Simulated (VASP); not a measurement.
# FeO (Fm-3m) in VASP: phonons with PBE+U

Aim: the phonons of FeO with PBE+U.

Everything below comes from runs of VASP 6.6.1. Logs are shortened: lines on timing, memory, paths and dates and some standing lists are left out, and cuts for length are marked.

**1. The cell of the first run**

Symmetry: Fm-3m, No. 225, cubic system. The conventional cell has a = 4.330 Å, b = 4.330 Å, c = 4.330 Å, α = 90.00°, β = 90.00°, γ = 90.00°. Within 2.9 Å of Fe (site symmetry m-3m) lie 6 O at 2.17 Å. Within 2.9 Å of O (site symmetry m-3m) lie 6 Fe at 2.17 Å.

**2. Phonons, PBE+U, collinear spin, antiferromagnetic start**

INCAR

```
SYSTEM = FeO
PREC = Accurate
ENCUT = 600
EDIFF = 1E-8
ISMEAR = -1
SIGMA = 0.05
LREAL = .FALSE.
LASPH = .TRUE.
NELM = 200
ALGO = Normal
ISIF = 2
LWAVE = .FALSE.
LCHARG = .FALSE.
ISPIN = 2
MAGMOM = 4 -4 0 0
LORBIT = 11
LMAXMIX = 4
LDAU = .TRUE.
LDAUTYPE = 2
LDAUL = 2 -1
LDAUU = 4 0
LDAUJ = 0 0
LDAUPRINT = 1
GGA = PE
NBANDS = 26
IBRION = 6
NFREE = 2
POTIM = 0.015
NSW = 1
GGA_COMPAT = .FALSE.
```

KPOINTS

```
regular mesh
0
G
  2 2 2
  0 0 0
```

POSCAR

```
FeO
1.0
    4.3300000000      2.1650000000      2.1650000000
    2.1650000000      4.3300000000      2.1650000000
    2.1650000000      2.1650000000      4.3300000000
Fe O
2 2
Direct
    0.0000000000      0.0000000000      0.0000000000
    0.5000000000      0.5000000000      0.5000000000
    0.2500000000      0.2500000000      0.2500000000
    0.7500000000      0.7500000000      0.7500000000
```

Potentials or basis: VASP PAW PBE potentials, release 64 (Fe, O).

On the command line:

```
$ cat potpaw_PBE.64/Fe/POTCAR potpaw_PBE.64/O/POTCAR > POTCAR
$ mpirun -np 1 vasp_std > vasp.out
```

OUTCAR:

```text
SYSTEM = FeO
   PREC = Accurate
   ENCUT = 600
   EDIFF = 1E-8
   ISMEAR = -1
   LREAL = .FALSE.
   LASPH = .TRUE.
   NELM = 200
   ISIF = 2
   ISPIN = 2
   LORBIT = 11
   GGA = PE
   IBRION = 6
   NFREE = 2
   POTIM = 0.015
   NSW = 1

 ion  position               nearest neighbor table
   1  0.000  0.000  0.000-   4 2.17   4 2.17   4 2.17   3 2.17   3 2.17   3 2.17   2 3.06   2 3.06
                             2 3.06   2 3.06   2 3.06   2 3.06
   2  0.500  0.500  0.500-   3 2.17   3 2.17   3 2.17   4 2.17   4 2.17   4 2.17   1 3.06   1 3.06
                             1 3.06   1 3.06   1 3.06   1 3.06
   3  0.250  0.250  0.250-   1 2.17   1 2.17   1 2.17   2 2.17   2 2.17   2 2.17
   4  0.750  0.750  0.750-   2 2.17   2 2.17   2 2.17   1 2.17   1 2.17   1 2.17

  LATTYP: Found a trigonal (rhomboedric) cell.
 ALAT       =     5.3031452931
 COS(alpha) =     0.8333333333

  Lattice vectors:

 A1 = (   4.3300000000,   2.1650000000,   2.1650000000)
 A2 = (   2.1650000000,   4.3300000000,   2.1650000000)
 A3 = (   2.1650000000,   2.1650000000,   4.3300000000)

Analysis of symmetry for initial positions (statically):
=====================================================================
 Subroutine PRICEL returns following result:

  LATTYP: Found a face centered cubic cell.
 ALAT       =     4.3300000000
[... 12 lines left out ...]
 Subroutine GETGRP returns: Found 12 space group operations
 (whereof 12 operations were pure point group operations)
 out of a pool of 12 trial point group operations.

The static configuration has the point symmetry D_3d.

Analysis of symmetry for dynamics (positions and initial velocities):
=====================================================================
 Subroutine PRICEL returns following result:

  LATTYP: Found a face centered cubic cell.
 ALAT       =     4.3300000000
[... 12 lines left out ...]
 Subroutine GETGRP returns: Found 12 space group operations
 (whereof 12 operations were pure point group operations)
 out of a pool of 12 trial point group operations.

The dynamic configuration has the point symmetry D_3d.

Analysis of structural, dynamic, and magnetic symmetry:
=====================================================================
 Subroutine PRICEL returns following result:

  LATTYP: Found a face centered cubic cell.
 ALAT       =     4.3300000000
[... 12 lines left out ...]
 Subroutine GETGRP returns: Found 12 space group operations
 (whereof 12 operations were pure point group operations)
 out of a pool of 12 trial point group operations.

The overall configuration has the point symmetry D_3d.

 Subroutine INISYM returns: Found 12 space group operations
 (whereof 12 operations are pure point group operations),
 and found     2 'primitive' translations

----------------------------------------------------------------------------------------

                                     Primitive cell

  volume of cell :      20.2957

  direct lattice vectors                    reciprocal lattice vectors
     0.000000000 -2.165000000  2.165000000     0.230946882 -0.230946882  0.230946882
    -2.165000000  0.000000000  2.165000000    -0.230946882  0.230946882  0.230946882
    -2.165000000 -2.165000000  0.000000000    -0.230946882 -0.230946882 -0.230946882

  length of vectors
     3.061772363  3.061772363  3.061772363     0.400011734  0.400011734  0.400011734

  position of ions in fractional coordinates (direct lattice)
     0.000000000  0.000000000  0.000000000
     0.500000000  0.500000000  0.500000000

  ion indices of the primitive-cell ions
   primitive index   ion index
                 1           1
                 2           3

----------------------------------------------------------------------------------------

 KPOINTS: regular mesh

[... 290 lines left out ...]
  o =  1.0077  v =  0.0045 -0.0039  0.5000  0.0045 -0.8660  0.0000  0.0000  0.0000  0.0000  0.0000      0.0000  0.0000  0.0000  0.0000  0.0000  0.0000  0.0000  0.0000  0.0000  0.0000
  o =  1.0087  v = -0.0000 -0.0000  0.8660  0.0000  0.5000  0.0000  0.0000  0.0000  0.0000  0.0000      0.0000  0.0000  0.0000  0.0000  0.0000  0.0000  0.0000  0.0000  0.0000  0.0000

atom =   2  type =  1  l = 2

 onsite density matrix

spin component  1

  0.2950 -0.1122 -0.0818 -0.1211 -0.0005
 -0.1122  0.3103  0.0431 -0.1122 -0.0747
 -0.0818  0.0431  0.1631  0.0413 -0.0017
 -0.1211 -0.1122  0.0413  0.2950  0.0706
 -0.0005 -0.0747 -0.0017  0.0706  0.1650

spin component  2

  0.9678  0.0002  0.0002  0.0002  0.0002
  0.0002  0.9673 -0.0001  0.0002  0.0002
  0.0002 -0.0001  1.0091 -0.0003 -0.0004
  0.0002  0.0002 -0.0003  0.9678 -0.0001
  0.0002  0.0002 -0.0004 -0.0001  1.0096

 occupancies and eigenvectors

  o =  0.0693  v = -0.5913 -0.5485 -0.0032 -0.5913  0.0055  0.0000  0.0000  0.0000  0.0000  0.0000      0.0000  0.0000  0.0000  0.0000  0.0000  0.0000  0.0000  0.0000  0.0000  0.0000
  o =  0.1272  v =  0.2323 -0.0000  0.8179 -0.2323  0.4722  0.0000  0.0000  0.0000  0.0000  0.0000      0.0000  0.0000  0.0000  0.0000  0.0000  0.0000  0.0000  0.0000  0.0000  0.0000
  o =  0.1285  v = -0.1283  0.2876 -0.4702 -0.1283  0.8144  0.0000  0.0000  0.0000  0.0000  0.0000      0.0000  0.0000  0.0000  0.0000  0.0000  0.0000  0.0000  0.0000  0.0000  0.0000
  o =  0.4511  v = -0.6678  0.0000  0.2846  0.6678  0.1643  0.0000  0.0000  0.0000  0.0000  0.0000      0.0000  0.0000  0.0000  0.0000  0.0000  0.0000  0.0000  0.0000  0.0000  0.0000
  o =  0.4522  v =  0.3660 -0.7852 -0.1700  0.3660  0.2945  0.0000  0.0000  0.0000  0.0000  0.0000      0.0000  0.0000  0.0000  0.0000  0.0000  0.0000  0.0000  0.0000  0.0000  0.0000
  o =  0.9672  v =  0.0000  0.0000  0.0000  0.0000  0.0000 -0.2577  0.9312  0.0019 -0.2577 -0.0032      0.0000  0.0000  0.0000  0.0000  0.0000  0.0000  0.0000  0.0000  0.0000  0.0000
  o =  0.9676  v =  0.0000  0.0000  0.0000  0.0000  0.0000  0.7071  0.0000 -0.0086 -0.7071 -0.0049      0.0000  0.0000  0.0000  0.0000  0.0000  0.0000  0.0000  0.0000  0.0000  0.0000
  o =  0.9681  v =  0.0000  0.0000  0.0000  0.0000  0.0000 -0.6585 -0.3645 -0.0010 -0.6585  0.0018      0.0000  0.0000  0.0000  0.0000  0.0000  0.0000  0.0000  0.0000  0.0000  0.0000
  o =  1.0088  v =  0.0000  0.0000  0.0000  0.0000  0.0000 -0.0070  0.0000 -0.8660  0.0070 -0.5000      0.0000  0.0000  0.0000  0.0000  0.0000  0.0000  0.0000  0.0000  0.0000  0.0000
  o =  1.0098  v =  0.0000  0.0000  0.0000  0.0000  0.0000  0.0004  0.0042 -0.5000  0.0004  0.8660      0.0000  0.0000  0.0000  0.0000  0.0000  0.0000  0.0000  0.0000  0.0000  0.0000

 number of electron      28.0000002 magnetization      -0.0201889

 Free energy of the ion-electron system (eV)
  ---------------------------------------------------
  ext. energy  EPLUGINS =         0.00000000
  ---------------------------------------------------
  free energy    TOTEN  =       -25.65173333 eV

  energy without entropy =      -25.61014866  energy(sigma->0) =      -25.63094100

 E-fermi :   5.9335     XC(G=0): -12.0236

 val. band max:        5.9051976851   @ k =   0.5000   0.5000   0.5000
 cond. band min:       5.9444882950   @ k =   0.0000   0.0000   0.0000
 fundamental gap:      0.0392906100
 Fermi energy:         5.9335439326

 spin component 1

 k-point     1 :       0.0000    0.0000    0.0000
  band No.  band energies     occupation
      1     -14.0906      1.00000
      2     -12.9219      1.00000
      3      -2.3688      1.00000
      4      -0.8536      1.00000
      5      -0.8386      1.00000
      6       0.9597      1.00000
[... 163 lines left out ...]
     25      18.9981      0.00000
     26      21.2530      0.00000
 Fermi energy:         5.9335439326

 spin component 2

 k-point     1 :       0.0000    0.0000    0.0000
  band No.  band energies     occupation
      1     -14.0958      1.00000
      2     -12.9268      1.00000
      3      -2.3901      1.00000
      4      -0.9122      1.00000
      5      -0.8959      1.00000
      6       0.8981      1.00000
[... 194 lines left out ...]
  FREE ENERGIE OF THE ION-ELECTRON SYSTEM (eV)
  ---------------------------------------------------
  free  energy   TOTEN  =       -25.6517333317 eV

  energy  without entropy=      -25.6101486623  energy(sigma->0) =      -25.63094100

 INTERNAL STRAIN TENSORS FROM DISPLACED ATOMS
 ============================================

 INTERNAL STRAIN TENSOR FOR ION    1 for displacements in x,y,z  (eV/Angst):
          X           Y           Z          XY          YZ          ZX
  --------------------------------------------------------------------------------
  x     0.00000     0.00000     0.00000     0.00000     0.00000     0.00000
  y     0.00000     0.00000     0.00000     0.00000     0.00000     0.00000
  z     0.00000     0.00000     0.00000     0.00000     0.00000     0.00000

 INTERNAL STRAIN TENSOR FOR ION    4 for displacements in x,y,z  (eV/Angst):
          X           Y           Z          XY          YZ          ZX
  --------------------------------------------------------------------------------
  x     0.00000     0.00000     0.00000     0.00000     0.00000     0.00000
  y     0.00000     0.00000     0.00000     0.00000     0.00000     0.00000
  z     0.00000     0.00000     0.00000     0.00000     0.00000     0.00000

 Eigenvectors and eigenvalues of the dynamical matrix
 ----------------------------------------------------

   1 f  =   11.858644 THz    74.510058 2PiTHz  395.561786 cm-1    49.043389 meV
             X         Y         Z           dx          dy          dz
      0.000000  0.000000  0.000000     0.192685    0.192685    0.192685
      4.330000  4.330000  4.330000     0.192685    0.192685    0.192685
      2.165000  2.165000  2.165000    -0.359916   -0.359916   -0.359916
      6.495000  6.495000  6.495000    -0.359916   -0.359916   -0.359916
[... 71 lines left out ...]
  12 f/i=    0.002642 THz     0.016597 2PiTHz    0.088111 cm-1     0.010924 meV
             X         Y         Z           dx          dy          dz
      0.000000  0.000000  0.000000     0.449718   -0.431480   -0.018238
      4.330000  4.330000  4.330000     0.449718   -0.431480   -0.018238
      2.165000  2.165000  2.165000     0.240572   -0.230815   -0.009756
      6.495000  6.495000  6.495000     0.240572   -0.230815   -0.009756

 ELASTIC MODULI CONTR FROM IONIC RELAXATION (kBar)
 Direction    XX          YY          ZZ          XY          YZ          ZX
 --------------------------------------------------------------------------------
 XX           0.0000      0.0000      0.0000      0.0000      0.0000      0.0000
 YY           0.0000      0.0000      0.0000      0.0000      0.0000      0.0000
 ZZ           0.0000      0.0000      0.0000      0.0000      0.0000      0.0000
 XY           0.0000      0.0000      0.0000      0.0000      0.0000      0.0000
 YZ           0.0000      0.0000      0.0000      0.0000      0.0000      0.0000
 ZX           0.0000      0.0000      0.0000      0.0000      0.0000      0.0000
 --------------------------------------------------------------------------------

 total charge

# of ion       s       p       d       tot
------------------------------------------
    1        0.262   0.350   6.130   6.742
    2        0.262   0.350   6.130   6.742
    3        1.538   3.478   0.000   5.015
    4        1.538   3.478   0.000   5.015
--------------------------------------------------
tot          3.600   7.655  12.259  23.514

 magnetization (x)

# of ion       s       p       d       tot
------------------------------------------
    1        0.020   0.009   3.682   3.711
    2       -0.020  -0.009  -3.682  -3.711
    3        0.000   0.000   0.000   0.000
    4        0.000   0.000   0.000   0.000
--------------------------------------------------
tot         -0.000   0.000   0.000  -0.000
```

Run time: 6.7 min. Hardware: 1 thread of Intel Xeon (Emerald Rapids), shared host; peak memory 0.32 GiB.

What came out:

```yaml
Net_moment: -0.02 μB per cell
Site_moments: Fe +3.71, -3.71; O +0.00 μB
Valence_electrons_inside_the_program's_atomic_spheres: Fe 6.74; O 5.01
Highest_phonon_frequency_at_Γ_LO-TO_splitting_left_out: 396 cm⁻¹
```

Phonon frequencies in cm⁻¹ (negative: imaginary):
| q point | frequencies |
| --- | --- |
| (0.000, 0.000, 0.000) | 0 0 0 179 179 180 180 313 357 359 359 396 |

Eigenvalues of the final occupation matrices:
| site | spin | trace | eigenvalues |
| --- | --- | --- | --- |
| site 1 d | 1 | 4.92 | 0.97 0.97 0.97 1.01 1.01 |
| site 1 d | 2 | 1.24 | 0.07 0.12 0.13 0.46 0.46 |
| site 2 d | 1 | 1.23 | 0.07 0.13 0.13 0.45 0.45 |
| site 2 d | 2 | 4.92 | 0.97 0.97 0.97 1.01 1.01 |

Caveat: the k points lie up to 1.20 Å⁻¹ apart, too coarse for converged energies, forces and pressures; the cell stands under pressure or tension, which shifts response properties.
